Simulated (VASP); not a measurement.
CuO: relaxation of cell and atoms with LDA

The system is CuO.

```
CELL_PARAMETERS angstrom
2.87950 0.00000 0.00000
0.03907 2.87928 0.00000
0.01750 0.01724 5.17634
ATOMIC_POSITIONS crystal
Cu 0.50000 0.00000 0.50000
Cu 0.00000 0.50000 0.00000
O 0.00158 0.99833 0.25011
O 0.99842 0.00167 0.74989
```

```yaml
Program: VASP 6.6.1
Task: relaxation of cell and atoms
Functional: LDA
Potentials_or_basis: VASP PAW LDA potentials, release 64 (Cu, O)
Cutoff: 600 eV
k_mesh: 14 × 14 × 8
Occupations: gaussian, width 0.1 eV
Spin: no spin polarisation
Dipole_correction: no
Further_INCAR_settings: ALGO = Fast; EDIFF = 1e-06; IBRION = 2; EDIFFG = -0.01; NSW = 80; ISIF = 3
```

```json
{
  "Relaxed volume": "10.30 Å³/atom",
  "Relaxed cell": "a = 2.855 Å, b = 2.855 Å, c = 5.056 Å, α = 89.81°, β = 89.82°, γ = 89.32°",
  "Space group after relaxing (to 0.1 Å)": "P4_2/mmc (No. 131)",
  "Energy gained by relaxing": "12.6 meV/atom",
  "Ionic steps": "8",
  "Pressure after relaxing": "0.0 GPa",
  "Largest force after relaxing": "0.007 eV/Å",
  "Band gap on the k mesh": "zero (bands 17 and 18 overlap by 1.20 eV)"
}
```

Forces in eV/Å, atoms in the order of the input:
```
Cu   0.000  0.000  0.000
Cu   0.000  0.000  0.000
O   -0.001  0.001  0.007
O    0.001 -0.001 -0.007
```

Stress tensor (GPa, compression positive):
```
 0.01 -0.08 -0.02
-0.08  0.03 -0.02
-0.02 -0.02  0.03
```

Step by step:
```
step  energy change (eV)  largest force (eV/Å)  pressure (GPa)  volume (Å³)
   1              0.0000                0.0140           -7.79        42.92
   2             -0.0156                0.0028            7.75        39.75
   3             -0.0500                0.0085           -0.04        41.14
   4             -0.0500                0.0085            0.42        41.10
   5             -0.0502                0.0047           -0.37        41.25
   6             -0.0502                0.0060           -0.19        41.20
   7             -0.0504                0.0035            0.07        41.20
   8             -0.0504                0.0070            0.02        41.20
```

Final structure:
```yaml
crystal:
  lattice:
    - [2.85468, -0.00250, -0.00033]
    - [0.03624, 2.85432, -0.00010]
    - [0.01674, 0.01691, 5.05579]
  atoms:
    - { symbol: Cu, position: [0.50000, 0.00000, 0.50000] }
    - { symbol: Cu, position: [0.00000, 0.50000, 0.00000] }
    - { symbol: O, position: [0.00136, 0.99860, 0.24996] }
    - { symbol: O, position: [0.99864, 0.00140, 0.75004] }
```

Levels at points of the mesh, in eV from the Fermi level:
| k point | band 14 | band 15 | band 16 | band 17 | band 18 | band 19 | band 20 | band 21 |
| --- | --- | --- | --- | --- | --- | --- | --- | --- |
| (0.00, 0.00, 0.00) | -2.62 | -2.52 | -2.12 | 0.69 | 0.72 | 1.63 | 6.13 | 7.53 |
| (0.50, 0.00, 0.00) | -2.09 | -1.73 | -1.64 | 0.23 | 0.46 | 3.39 | 6.07 | 6.78 |
| (0.00, 0.50, 0.00) | -2.09 | -1.73 | -1.64 | 0.23 | 0.46 | 3.39 | 6.07 | 6.78 |
| (0.50, 0.50, 0.00) | -2.56 | -1.70 | -1.30 | -1.29 | 1.21 | 1.77 | 7.10 | 10.00 |
| (0.00, 0.00, 0.50) | -2.51 | -1.69 | -1.69 | 0.05 | 0.05 | 3.67 | 3.67 | 11.81 |
| (0.50, 0.00, 0.50) | -2.60 | -2.21 | -1.99 | -0.12 | 0.71 | 4.14 | 6.06 | 8.36 |
| (0.00, 0.50, 0.50) | -2.60 | -2.21 | -1.99 | -0.12 | 0.71 | 4.14 | 6.06 | 8.36 |
| (0.50, 0.50, 0.50) | -2.14 | -1.54 | -1.54 | -0.52 | -0.52 | 3.76 | 3.76 | 11.08 |

Wall time 36 min on 4 MPI ranks on Oxide Virtual Turin-like Processor (shared host), peak memory 0.76 GiB a rank.

Caveat: semilocal functionals often make such compounds metallic where correlation or magnetic order opens a gap, which also shifts bond lengths. With open d or f shells a metallic result of LDA can be an artefact of self-interaction; +U or a hybrid may open a gap.
